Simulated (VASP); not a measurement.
# CuB16As16 (a cell with a defect): single point with PBE

CuB16As16 (a cell with a defect):

```
B As Cu
1.0
    -4.80934    4.80934   -4.80934
     4.80934    4.80934    4.80934
     4.80934   -4.80934   -4.80934
B As Cu
16 16 1
Direct
  0.00156 0.00121 0.75091
  0.01540 0.26529 0.51491
  0.00153 0.50117 0.25094
  0.98703 0.75128 0.00091
  0.25138 0.00114 0.50085
  0.25147 0.25117 0.25092
  0.24803 0.49802 0.00082
  0.24823 0.75116 0.74780
  0.50144 0.00435 0.25402
  0.50139 0.23742 0.00089
  0.50138 0.49789 0.74751
  0.50142 0.75130 0.48678
  0.75454 0.00435 0.00079
  0.75144 0.25119 0.75097
  0.75143 0.50117 0.50089
  0.75470 0.75120 0.25421
  0.00012 0.00512 0.00090
  0.00263 0.25239 0.75587
  0.00273 0.50632 0.50220
  0.00010 0.75113 0.25472
  0.24781 0.99617 0.74718
  0.25636 0.25238 0.50210
  0.24773 0.49741 0.24583
  0.23187 0.75113 0.00096
  0.50146 0.00509 0.49960
  0.50148 0.24993 0.25462
  0.50144 0.48251 0.00084
  0.50145 0.75100 0.73168
  0.77061 0.02012 0.26994
  0.75514 0.24998 0.00098
  0.74631 0.49735 0.74709
  0.75524 0.75123 0.49971
  0.50081 0.75166 0.00079
```

```yaml
Program: VASP 6.6.1
Task: single point
Functional: PBE
Potentials_or_basis: VASP PAW PBE potentials, release 64 (B, As, Cu)
Cutoff: 520 eV
k_mesh: 1 × 1 × 1
Occupations: fermi-dirac, width 0.01 eV
Spin: collinear spin
Fixed_moment: 1 μB
```

```
Pressure                                              : 5.7 GPa
Largest force                                         : 0.025 eV/Å
Net moment                                            : 1.00 μB per cell
Site moments                                          : B +0.00, +0.04, -0.00 (each value once); As +0.01; Cu +0.11 μB
Valence electrons inside the program's atomic spheres : B 1.83, 1.85, 1.81 (each value once); As 2.93, 2.92 (each value once); Cu 10.32
```

Forces in eV/Å, atoms in the order of the input:
```
B    0.002 -0.001  0.000
B   -0.004 -0.001  0.002
B    0.001  0.002  0.002
B   -0.002  0.002 -0.003
B    0.001  0.003 -0.004
B    0.000  0.004 -0.001
B   -0.002  0.023 -0.003
B    0.000  0.001 -0.024
B   -0.022 -0.002  0.002
B    0.002  0.002  0.000
B    0.023 -0.002  0.000
B    0.003 -0.003 -0.004
B    0.002 -0.022 -0.002
B    0.001  0.002 -0.001
B    0.003  0.002 -0.002
B    0.001 -0.001  0.022
As  -0.007  0.009 -0.004
As  -0.003 -0.004  0.003
As  -0.011 -0.008  0.008
As  -0.005  0.004 -0.013
As   0.006  0.008  0.013
As  -0.005 -0.009  0.010
As   0.003 -0.011 -0.006
As   0.015 -0.012  0.013
As   0.009 -0.014 -0.005
As   0.009  0.003  0.007
As  -0.008 -0.010 -0.012
As  -0.011  0.019  0.013
As   0.008  0.013 -0.009
As   0.003  0.008  0.007
As  -0.013  0.005 -0.002
As   0.004 -0.013 -0.008
Cu  -0.002  0.003 -0.003
```

Run time: 4.3 min on 1 thread of Intel Xeon 8481C, on a shared host, peak memory 0.75 GiB.

Caveat: the k points lie up to 0.92 Å⁻¹ apart, too coarse for converged energies, forces and pressures; the total moment is fixed, so each spin has its own Fermi level and the state may be an excited one.
